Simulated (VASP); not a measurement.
Input of a VASP 6.6.1 run:

The input POSCAR:

```
Si
1.0
    6.9202371946     -1.9238888976     -0.0024985984
    6.9201735687      1.9233647732     -0.0024704166
   -0.7498437189     -0.0000090863      6.2941522011
Si
8
Direct
    0.0555688587      0.0556037931      0.8741503049
    0.9443625933      0.9444623514      0.1258535534
    0.5590029806      0.5590506978      0.6534053134
    0.4409160868      0.4410330394      0.3466006936
    0.2129722457      0.2126586872      0.0574375181
    0.7873275286      0.7870398313      0.9425586841
    0.7270223738      0.7271724985      0.5854987166
    0.2728273325      0.2729791013      0.4144952158
```

INCAR.step1

```
PREC = Accurate
ENCUT = 520
ISMEAR = 0
SIGMA = 0.05
LREAL = False
LASPH = True
NELM = 60
NBANDS = 26
GGA = PE
ALGO = Normal
EDIFF = 1E-4
LWAVE = True
LCHARG = False
```

INCAR.step2

```
PREC = Accurate
ENCUT = 520
EDIFF = 1E-6
ISMEAR = 0
SIGMA = 0.05
LREAL = False
LASPH = True
NELM = 60
ALGO = Normal
ISIF = 2
LWAVE = False
LCHARG = False
METAGGA = R2SCAN
LMIXTAU = True
NBANDS = 26
ISTART = 1
```

The input KPOINTS:

```
Automatic mesh
0
Gamma
  8 8 4
```

Potentials or basis: VASP PAW PBE potentials, release 64 (Si).

Run with:

```sh
$ cat potpaw_PBE.64/Si/POTCAR > POTCAR
$ cp INCAR.step1 INCAR
$ mpirun -np 1 vasp_std > vasp.out
$ cp INCAR.step2 INCAR
$ mpirun -np 1 vasp_std > vasp.out
```

(1) Estimate the band gap on the k mesh.

(2) Estimate the largest force.

(3) What does it give for the pressure?

Results:

(1) 0.44 eV (least direct gap 0.74 eV).

(2) 0.013 eV/Å.

(3) -0.2 GPa.

Caveat: the PAW data sets were made with another functional, which shifts forces and pressure a little.

The r2SCAN single point behind this (8 atoms in its input) took 83 min of wall time on one MPI rank of Intel Xeon 8259CL. The host was shared with other jobs, which can slow a run.
